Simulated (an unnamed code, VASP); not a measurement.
ScNb in VASP and in the unnamed code

Contents of INCAR:

```
SYSTEM = ScNb
ALGO = Normal
EDIFF = 1E-6
ENCUT = 520
GGA = PE
ISIF = 2
ISMEAR = -1
LASPH = .TRUE.
LCHARG = .FALSE.
LREAL = .FALSE.
LWAVE = .FALSE.
NBANDS = 19
NELM = 60
PREC = Accurate
SIGMA = 0.05
```

KPOINTS

```
k-points
0
G
  10 10 5
  0 0 0
```

POSCAR

```
ScNb
1.0
    3.0656443612      0.0000000000      0.0000000000
   -1.5328221806      2.6549258957      0.0000000000
    0.0000000000      0.0000000000      5.0721940000
Nb Sc
1 1
Direct
    0.3333333333      0.6666666667      0.5000000000
    0.0000000000      0.0000000000      0.0000000000
```

input.yaml

```yaml
crystal:
  lattice:
    - [3.0656443612, 0.0, 0.0]
    - [-1.5328221806, 2.6549258957, 0.0]
    - [0.0, 0.0, 5.072194]
  atoms:
    - { symbol: Nb, position: [0.3333333333, 0.6666666667, 0.5] }
    - { symbol: Sc, position: [0.0, 0.0, 0.0] }
hamiltonian:
  xc: pbe
  pseudopotentials: { kind: paw }
kpoints:
  mp_grid: { grid: [10, 10, 5] }
scf:
  occupations: { method: fermi_dirac, width: 0.05 }
output:
  forces: true
  stress: true
  eigenvalues: true
  write_density: true
  write_potential: true
  elf: true
  volumetric_format: npy
```

Alike in both runs: task single point; functional PBE; k mesh 10 × 10 × 5; occupations fermi-dirac, width 0.05 eV; no spin polarisation.

```csv
,VASP,unnamed code
version,VASP 6.6.1,unnamed code
potentials or method,"VASP PAW PBE potentials, release 64 (Nb_sv, Sc_sv)",unnamed-code PAW
plane-wave cutoff (eV),520,420
valence electrons in the cell,24,24
```

|  | VASP | unnamed code | unnamed code less VASP |
| --- | --- | --- | --- |
| gap on the k mesh at the Fermi level (eV) | none | none | - |
| pressure (GPa) | -0.2 | -0.2 | +0.06 |
| traceless stress, the component that is largest in VASP (GPa) | -0.35 | -0.40 | -0.047 |

A gap of «none» marks a metal or a gap that the smearing closes.

Run times:

- unnamed code: 11 s of wall time on 2 threads of an AMD EPYC (Zen 3), started by `dft run input.yaml --threads 2 --pin off --max-ram 5120MiB --backend cpu --events-out ev --progress --plain --runs-dir out`.

Each run was timed once on a shared host, so it is rough. A run may also have computed things that aren't shown. The unnamed code was a development build.
